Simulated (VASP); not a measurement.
Write the native input for VASP 6.6.1 that does the following.

```yaml
Task: single point
Functional: PBE
Potentials_or_basis: VASP PAW PBE potentials, release 64 (Te, Sn_d)
Cutoff: 520 eV
k_mesh: 8 × 8 × 8
Occupations: fermi-dirac, width 0.05 eV
Spin: no spin polarisation
Dipole_correction: no
Further_INCAR_settings: ALGO = Fast; EDIFF = 1e-07; NBANDS = 32
```

The structure of Sn3Te lies in POSCAR:

```
Sn3Te
1.0
   -2.2539335959      2.2539335959      5.4038808912
    2.2539335959     -2.2539335959      5.4038808912
    2.2539335959      2.2539335959     -5.4038808912
Te Sn
1 3
Direct
    0.0000000000      0.0000000000      0.0000000000
    0.5000000000      0.5000000000      0.0000000000
    0.2500000000      0.7500000000      0.5000000000
    0.7500000000      0.2500000000      0.5000000000
```

These files were run (other wordings do the same):

INCAR

```
PREC     = Accurate       # precision mode
ENCUT    = 520            # plane-wave cutoff, eV
EDIFF    = 1E-7           # SCF threshold, eV
ISMEAR   = -1             # smearing method
SIGMA    = 0.05           # smearing width, eV
LREAL    = F              # projectors in reciprocal space
LASPH    = T              # aspherical terms in the spheres
NELM     = 60             # most SCF steps
ALGO     = Fast           # electronic algorithm
ISIF     = 2              # what is computed and relaxed
LWAVE    = F              # write WAVECAR
LCHARG   = T              # write CHGCAR
GGA      = PE             # functional
LELF     = T              # ELF
LVHAR    = T            
NBANDS   = 32             # bands
```

KPOINTS

```
regular mesh
0
Gamma
  8 8 8
```

Potentials or basis: VASP PAW PBE potentials, release 64 (Te, Sn_d).

Launch:

```bash
$ cat potpaw_PBE.64/Te/POTCAR potpaw_PBE.64/Sn_d/POTCAR > POTCAR
$ mpirun -np 1 vasp_std > vasp.out
```

It gave:

- Pressure: 2.7 GPa
- Band gap on the k mesh: zero (bands 24 and 25 overlap by 1.13 eV)

Caveat: spin-orbit coupling is left out, which moves the levels of the heavy elements.

Wall time 4.3 min on 1 thread of AMD EPYC 9R45 96-Core Processor (Zen 5), on a shared host, peak memory 0.39 GiB.
